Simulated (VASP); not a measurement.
# Li27TeF26 (a cell with a defect) in VASP: electric field gradients with PBE

Aim: the electric field gradients of Li27TeF26 (a cell with a defect) with PBE.

Program: VASP 6.6.1. These are calculated values, not measurements. Logs are shortened: lines on timing, memory, paths and dates and some standing lists are left out, and cuts for length are marked.

**1. The cell of the first run**

The cell holds a defect, 54 atoms: a = 8.545 Å, b = 8.545 Å, c = 8.545 Å, α = 60.00°, β = 60.00°, γ = 60.00°.

**2. Electric field gradients, PBE**

The input, INCAR:

```
PREC     = Accurate       # precision mode
ENCUT    = 520            # plane-wave cutoff, eV
EDIFF    = 1E-8           # SCF threshold, eV
ISMEAR   = -1             # smearing method
SIGMA    = 0.01           # smearing width, eV
LREAL    = Auto         
LASPH    = True           # aspherical terms in the spheres
NELM     = 60             # most SCF steps
ALGO     = Normal         # electronic algorithm
ISIF     = 2              # what is computed and relaxed
LWAVE    = False          # write WAVECAR
LCHARG   = False          # write CHGCAR
GGA      = PE             # functional
LEFG     = True         
NELECT   = 270.0        
NBANDS   = 168            # bands
```

The input, KPOINTS:

```
Automatic mesh
0
Gamma
  3 3 3
```

The input, POSCAR:

```
Li27TeF26
1.0
    0.0000000000      6.0420000000      6.0420000000
    6.0420000000      0.0000000000      6.0420000000
    6.0420000000      6.0420000000      0.0000000000
Li Te F
27 1 26
Direct
    0.0000000000      0.0000000000      0.0000000000
    0.0000000000      0.0000000000      0.3333333333
    0.0000000000      0.0000000000      0.6666666667
    0.0000000000      0.3333333333      0.0000000000
    0.0000000000      0.3333333333      0.3333333333
    0.0000000000      0.3333333333      0.6666666667
    0.0000000000      0.6666666667      0.0000000000
    0.0000000000      0.6666666667      0.3333333333
    0.0000000000      0.6666666667      0.6666666667
    0.3333333333      0.0000000000      0.0000000000
    0.3333333333      0.0000000000      0.3333333333
    0.3333333333      0.0000000000      0.6666666667
    0.3333333333      0.3333333333      0.0000000000
    0.3333333333      0.3333333333      0.3333333333
    0.3333333333      0.3333333333      0.6666666667
    0.3333333333      0.6666666667      0.0000000000
    0.3333333333      0.6666666667      0.3333333333
    0.3333333333      0.6666666667      0.6666666667
    0.6666666667      0.0000000000      0.0000000000
    0.6666666667      0.0000000000      0.3333333333
    0.6666666667      0.0000000000      0.6666666667
    0.6666666667      0.3333333333      0.0000000000
    0.6666666667      0.3333333333      0.3333333333
    0.6666666667      0.3333333333      0.6666666667
    0.6666666667      0.6666666667      0.0000000000
    0.6666666667      0.6666666667      0.3333333333
    0.6666666667      0.6666666667      0.6666666667
    0.1666666667      0.1666666667      0.1666666667
    0.1666666667      0.1666666667      0.5000000000
    0.1666666667      0.1666666667      0.8333333333
    0.1666666667      0.5000000000      0.1666666667
    0.1666666667      0.5000000000      0.5000000000
    0.1666666667      0.5000000000      0.8333333333
    0.1666666667      0.8333333333      0.1666666667
    0.1666666667      0.8333333333      0.5000000000
    0.1666666667      0.8333333333      0.8333333333
    0.5000000000      0.1666666667      0.1666666667
    0.5000000000      0.1666666667      0.5000000000
    0.5000000000      0.1666666667      0.8333333333
    0.5000000000      0.5000000000      0.1666666667
    0.5000000000      0.5000000000      0.5000000000
    0.5000000000      0.5000000000      0.8333333333
    0.5000000000      0.8333333333      0.1666666667
    0.5000000000      0.8333333333      0.5000000000
    0.5000000000      0.8333333333      0.8333333333
    0.8333333333      0.1666666667      0.1666666667
    0.8333333333      0.1666666667      0.5000000000
    0.8333333333      0.1666666667      0.8333333333
    0.8333333333      0.5000000000      0.1666666667
    0.8333333333      0.5000000000      0.5000000000
    0.8333333333      0.5000000000      0.8333333333
    0.8333333333      0.8333333333      0.1666666667
    0.8333333333      0.8333333333      0.5000000000
    0.8333333333      0.8333333333      0.8333333333
```

Potentials or basis: VASP PAW PBE potentials, release 64 (Li_sv, Te, F).

The run is started by

```console
cat potpaw_PBE.64/Li_sv/POTCAR potpaw_PBE.64/Te/POTCAR potpaw_PBE.64/F/POTCAR > POTCAR
mpirun -np 1 vasp_std > vasp.out
```

OUTCAR:

```text
PREC = Accurate
   ENCUT = 520
   EDIFF = 1E-8
   ISMEAR = -1
   LREAL = Auto
   LASPH = True
   NELM = 60
   ISIF = 2
   GGA = PE
   NELECT = 270.0

 ion  position               nearest neighbor table
   1  0.000  0.000  0.000-  30 2.01  34 2.01  36 2.01  46 2.01  48 2.01  52 2.01
   2  0.000  0.000  0.333-  34 2.01  46 2.01  35 2.01  28 2.01  47 2.01  53 2.01
   3  0.000  0.000  0.667-  36 2.01  48 2.01  29 2.01  47 2.01  35 2.01  54 2.01
   4  0.000  0.333  0.000-  30 2.01  46 2.01  33 2.01  28 2.01  49 2.01  51 2.01
   5  0.000  0.333  0.333-  28 2.01  47 2.01  49 2.01  29 2.01  31 2.01  50 2.01
   6  0.000  0.333  0.667-  29 2.01  30 2.01  48 2.01  51 2.01  50 2.01  32 2.01
[... 46 lines left out ...]
  53  0.833  0.833  0.500-  27 2.01  20 2.01   8 2.01   2 2.01  21 2.01   9 2.01
  54  0.833  0.833  0.833-   9 2.01  21 2.01  25 2.01  19 2.01   7 2.01   3 2.01

  LATTYP: Found a face centered cubic cell.
 ALAT       =    12.0840000000

  Lattice vectors:

 A1 = (   0.0000000000,   6.0420000000,   6.0420000000)
 A2 = (   6.0420000000,   0.0000000000,   6.0420000000)
 A3 = (   6.0420000000,   6.0420000000,   0.0000000000)

Analysis of symmetry for initial positions (statically):
=====================================================================
 Subroutine PRICEL returns:
 Original cell was already a primitive cell.

 Routine SETGRP: Setting up the symmetry group for a
 face centered cubic supercell.

 Subroutine GETGRP returns: Found 48 space group operations
 (whereof  6 operations were pure point group operations)
 out of a pool of 48 trial point group operations.

The static configuration has the point symmetry C_3v.
 The point group associated with its full space group is O_h .

Analysis of symmetry for dynamics (positions and initial velocities):
=====================================================================
 Subroutine PRICEL returns:
 Original cell was already a primitive cell.

 Routine SETGRP: Setting up the symmetry group for a
 face centered cubic supercell.

 Subroutine GETGRP returns: Found 48 space group operations
 (whereof  6 operations were pure point group operations)
 out of a pool of 48 trial point group operations.

The dynamic configuration has the point symmetry C_3v.
 The point group associated with its full space group is O_h .

 Subroutine INISYM returns: Found 48 space group operations
 (whereof  6 operations are pure point group operations),
 and found     1 'primitive' translations

----------------------------------------------------------------------------------------

                                     Primitive cell

  volume of cell :     441.1357

  direct lattice vectors                    reciprocal lattice vectors
     0.000000000  6.042000000  6.042000000    -0.082754055  0.082754055  0.082754055
     6.042000000  0.000000000  6.042000000     0.082754055 -0.082754055  0.082754055
     6.042000000  6.042000000  0.000000000     0.082754055  0.082754055 -0.082754055

  length of vectors
     8.544678344  8.544678344  8.544678344     0.143334228  0.143334228  0.143334228

  position of ions in fractional coordinates (direct lattice)
     0.000000000  0.000000000  0.000000000
     0.000000000  0.000000000  0.333333333
     0.000000000  0.000000000  0.666666667
     0.000000000  0.333333333  0.000000000
     0.000000000  0.333333333  0.333333333
     0.000000000  0.333333333  0.666666667
[... 46 lines left out ...]
     0.833333333  0.833333333  0.500000000
     0.833333333  0.833333333  0.833333333

  ion indices of the primitive-cell ions
[... 115 lines left out ...]
   TEBEG  =    0.0;   TEEND  =   0.0 temperature during run
   PSTRESS=    0.0 pullay stress
   NELECT =     270.0000    total number of electrons
   NUPDOWN=      -1.0000    fix difference up-down
   EMIN   =  10.00;   EMAX   =-10.00  energy-range for DOS
   EFERMI =   0.00;   METHOD = LEGACY
   ISMEAR =    -1;   SIGMA  =   0.01  broadening in eV -4-tet -1-fermi 0-gaus
   EFERMI_NEDOS =   21; number of points for ismear=-14 and -15
   IALGO  =     38    algorithm
   IMIX   =      4    mixing-type and parameters
     AMIX     =   0.40;   BMIX     =  1.00
     AMIX_MAG =   1.60;   BMIX_MAG =  1.00
  volume/ion in A,a.u.               =       8.17        55.13
  Fermi-wavevector in a.u.,A,eV,Ry     =   1.389970  2.626662 26.286674  1.932016
  Thomas-Fermi vector in A             =   2.513950
   LORBIT       =      0    0 simple, 1 ext, 2 COOP (PROOUT), +10 PAW based schemes
   GGA     = PE    functional components
   LHFCALC =     F    Hartree Fock is set to
   AEXX    =    0.0000 exact exchange contribution
   IVDW    =     0    specifies the selected vdW correction
   LEPSILON=     F    determine dielectric tensor
   LRPA    =     F    only Hartree local field effects (RPA)
 non-spin polarized calculation
  energy-cutoff  :      520.00
  volume of cell :      441.14
 maximum number of plane-waves:     11935
   NGX = 31   NGY = 31   NGZ = 31

 number of electron     270.0000006 magnetization

 Free energy of the ion-electron system (eV)
  ---------------------------------------------------
  ext. energy  EPLUGINS =         0.00000000
  ---------------------------------------------------
  free energy    TOTEN  =      -240.17378385 eV

  energy without entropy =     -240.17378385  energy(sigma->0) =     -240.17378385

 E-fermi :   5.0621     XC(G=0): -10.1918

 val. band max:        4.7694985110   @ k =   0.0000   0.0000   0.0000
 cond. band min:       8.5479905955   @ k =   0.0000   0.0000   0.0000
 fundamental gap:      3.7784920845
 Fermi energy:         5.0621137566

 k-point     1 :       0.0000    0.0000    0.0000
  band No.  band energies     occupation
      1     -41.8625      2.00000
      2     -41.6595      2.00000
      3     -41.6380      2.00000
      4     -41.6380      2.00000
      5     -41.6380      2.00000
      6     -41.6378      2.00000
[... 589 lines left out ...]
    146      11.3786      0.00000
    147      11.3886      0.00000
 [bands above 147 left out]

------------------------ aborting loop because EDIFF is reached ----------------------------------------

  FORCE on cell =-STRESS in cart. coord.  units (eV):
  Direction    XX          YY          ZZ          XY          YZ          ZX
  --------------------------------------------------------------------------------------
  -------------------------------------------------------------------------------------
  Total       45.6704337     45.6704337     45.6704337     -0.0000000      0.0000000      0.0000000
  in kB      165.8721829    165.8721829    165.8721829     -0.0000000      0.0000000      0.0000000
  external PRESSURE =     165.8721829 kB  Pullay stress =       0.0000000 kB

 VOLUME and BASIS-vectors are now :
 -----------------------------------------------------------------------------
  energy-cutoff  :      520.00
  volume of cell :      441.14
      direct lattice vectors                 reciprocal lattice vectors
     0.000000000  6.042000000  6.042000000    -0.082754055  0.082754055  0.082754055
     6.042000000  0.000000000  6.042000000     0.082754055 -0.082754055  0.082754055
     6.042000000  6.042000000  0.000000000     0.082754055  0.082754055 -0.082754055

 POSITION                                       TOTAL-FORCE (eV/Angst)
 -----------------------------------------------------------------------------------
      0.00000      0.00000      0.00000         0.183803      0.183803      0.183803
      2.01400      2.01400      0.00000        -0.000000     -0.000000     -4.376425
      4.02800      4.02800      0.00000        -0.183803     -0.183803      0.183803
      2.01400      0.00000      2.01400        -0.000000     -4.376425     -0.000000
      4.02800      2.01400      2.01400         4.376425     -0.000000     -0.000000
      6.04200      4.02800      2.01400        -0.130920      0.130920     -0.000000
[... 46 lines left out ...]
      8.05600      8.05600     10.07000        -0.000000     -0.000000     -0.214599
     10.07000     10.07000     10.07000        -0.013914     -0.013914     -0.013914
 -----------------------------------------------------------------------------------
    total drift:                                0.000028      0.000028      0.000028

  FREE ENERGIE OF THE ION-ELECTRON SYSTEM (eV)
  ---------------------------------------------------
  free  energy   TOTEN  =      -240.1737838486 eV

  energy  without entropy=     -240.1737838486  energy(sigma->0) =     -240.17378385

 Electric field gradients (V/A^2)
---------------------------------------------------------------------
 ion       V_xx      V_yy      V_zz      V_xy      V_xz      V_yz
---------------------------------------------------------------------
   1       0.000    -0.000    -0.000    -0.076    -0.076    -0.076
   2      -0.945    -0.945     1.890     0.007     0.003     0.003
   3      -0.001    -0.001     0.001    -0.076     0.086     0.086
   4      -0.945     1.890    -0.945     0.003     0.007     0.003
   5       1.886    -0.943    -0.943     0.004     0.004    -0.001
   6      -0.104    -0.099     0.203     0.022     0.005    -0.000
[... 46 lines left out ...]
  53       1.085     1.085    -2.170    -0.000     0.004     0.004
  54       0.000    -0.000     0.000     1.693     1.693     1.693
---------------------------------------------------------------------

 Electric field gradients after diagonalization (V/A^2)
 (convention: |V_zz| > |V_xx| > |V_yy|)
----------------------------------------------------------------------
 ion       V_xx      V_yy      V_zz     asymmetry (V_yy - V_xx)/ V_zz
----------------------------------------------------------------------
   1       0.076     0.076    -0.152       0.000
   2      -0.952    -0.938     1.890       0.007
   3       0.090     0.075    -0.165       0.095
   4      -0.952    -0.938     1.890       0.007
   5      -0.944    -0.942     1.886       0.001
   6      -0.124    -0.079     0.204       0.221
[... 46 lines left out ...]
  53       1.085     1.085    -2.170       0.000
  54      -1.693    -1.693     3.387       0.000
----------------------------------------------------------------------

           NMR quadrupolar parameters

 Cq : quadrupolar parameter    Cq=e*Q*V_zz/h
 eta: asymmetry parameters     (V_yy - V_xx)/ V_zz
 Q  : nuclear electric quadrupole moment in mb (millibarn)
----------------------------------------------------------------------
 ion       Cq(MHz)       eta       Q (mb)
----------------------------------------------------------------------
   1      -0.000       0.000       1.000
   2       0.005       0.007       1.000
   3      -0.000       0.095       1.000
   4       0.005       0.007       1.000
   5       0.005       0.001       1.000
   6       0.000       0.221       1.000
[... 46 lines left out ...]
  53      -0.005       0.000       1.000
  54       0.008       0.000       1.000
----------------------------------------------------------------------
```

It took 28 min on 1 thread of Intel Xeon 8481C, shared host; peak memory 0.67 GiB.

What came out:

```yaml
Free_energy: -240.1738 eV
Largest_force: 4.376 eV/Å
Largest_electric_field_gradient_by_atom: Li -0.2, +1.9, +0.2, +0.0 (each value once); Te -0.0; F -19.3, +3.4, -2.2 (each value once) V/Å²
```

Forces in eV/Å, atoms in the order of the input:
```
Li   0.184  0.184  0.184
Li   0.000  0.000 -4.376
Li  -0.184 -0.184  0.184
Li   0.000 -4.376  0.000
Li   4.376  0.000  0.000
Li  -0.131  0.131  0.000
Li  -0.184  0.184 -0.184
Li  -0.131  0.000  0.131
Li   0.000  0.131  0.131
Li  -4.376  0.000  0.000
Li   0.000  4.376  0.000
Li   0.131 -0.131  0.000
Li   0.000  0.000  4.376
Li  -0.184 -0.184 -0.184
Li   0.184  0.184 -0.184
Li   0.131  0.000 -0.131
Li   0.184 -0.184  0.184
Li   0.000 -0.131 -0.131
Li   0.184 -0.184 -0.184
Li   0.000 -0.131  0.131
Li   0.131  0.000  0.131
Li   0.000  0.131 -0.131
Li  -0.184  0.184  0.184
Li  -0.131  0.000 -0.131
Li   0.131  0.131  0.000
Li  -0.131 -0.131  0.000
Li   0.000  0.000  0.000
Te   0.000  0.000  0.000
F    1.130  1.130  0.000
F   -1.130 -1.130  0.000
F    1.130  0.000  1.130
F    0.014 -0.014 -0.014
F    0.000 -1.130  1.130
F   -1.130  0.000 -1.130
F    0.000  1.130 -1.130
F   -0.014  0.014  0.014
F    0.000  1.130  1.130
F   -0.014  0.014 -0.014
F   -1.130  0.000  1.130
F   -0.014 -0.014  0.014
F    0.014  0.014  0.014
F    0.000  0.000  0.215
F   -1.130  1.130  0.000
F    0.000  0.215  0.000
F   -0.215  0.000  0.000
F    0.000 -1.130 -1.130
F    1.130  0.000 -1.130
F    0.014 -0.014  0.014
F    1.130 -1.130  0.000
F    0.215  0.000  0.000
F    0.000 -0.215  0.000
F    0.014  0.014 -0.014
F    0.000  0.000 -0.215
F   -0.014 -0.014 -0.014
```

Electric field gradients, principal values (V/Å²):
```
 atom   least  middle  greatest (by size)
 1 Li   0.076   0.076              -0.152
 2 Li  -0.938  -0.952               1.890
 3 Li   0.075   0.090              -0.165
 4 Li  -0.938  -0.952               1.890
 5 Li  -0.942  -0.944               1.886
 6 Li  -0.079  -0.124               0.204
 7 Li   0.075   0.090              -0.165
 8 Li  -0.079  -0.124               0.204
 9 Li  -0.082  -0.117               0.199
10 Li  -0.938  -0.952               1.890
11 Li  -0.942  -0.944               1.886
12 Li  -0.079  -0.124               0.204
13 Li  -0.942  -0.944               1.886
14 Li   0.081   0.081              -0.163
15 Li   0.080   0.086              -0.167
16 Li  -0.079  -0.124               0.204
17 Li   0.080   0.086              -0.167
18 Li  -0.086  -0.116               0.203
19 Li   0.075   0.090              -0.165
20 Li  -0.079  -0.124               0.204
21 Li  -0.082  -0.117               0.199
22 Li  -0.079  -0.124               0.204
23 Li   0.080   0.086              -0.167
24 Li  -0.086  -0.116               0.203
25 Li  -0.082  -0.117               0.199
26 Li  -0.086  -0.116               0.203
27 Li  -0.002  -0.002               0.003
28 Te   0.001   0.001              -0.002
 29 F   8.370  10.882             -19.252
 30 F   8.373  10.878             -19.251
 31 F   8.370  10.882             -19.252
 32 F  -1.685  -1.699               3.384
 33 F   8.374  10.885             -19.259
 34 F   8.373  10.878             -19.251
 35 F   8.374  10.885             -19.259
 36 F  -1.688  -1.695               3.383
 37 F   8.370  10.882             -19.252
 38 F  -1.685  -1.699               3.384
 39 F   8.374  10.885             -19.259
 40 F  -1.685  -1.699               3.384
 41 F  -1.698  -1.698               3.396
 42 F   1.077   1.090              -2.167
 43 F   8.374  10.885             -19.259
 44 F   1.077   1.090              -2.167
 45 F   1.085   1.085              -2.170
 46 F   8.373  10.878             -19.251
 47 F   8.374  10.885             -19.259
 48 F  -1.688  -1.695               3.383
 49 F   8.374  10.885             -19.259
 50 F   1.077   1.090              -2.167
 51 F   1.085   1.085              -2.170
 52 F  -1.688  -1.695               3.383
 53 F   1.085   1.085              -2.170
 54 F  -1.693  -1.693               3.387
```

Caveat: the cell carries a net charge on a neutralising background, which shifts energy and pressure; the cell is charged against a uniform background, so pressure and absolute levels hang on convention; the cutoff is under 1.25 times the usual one of these potentials, so pressure, stress and relaxed cells hold a basis-set (Pulay) error; without QUAD_EFG the Cq values of the log hold for a quadrupole moment of 1 mb, not for the nuclei; spin-orbit coupling is left out, which moves the levels of the heavy elements.
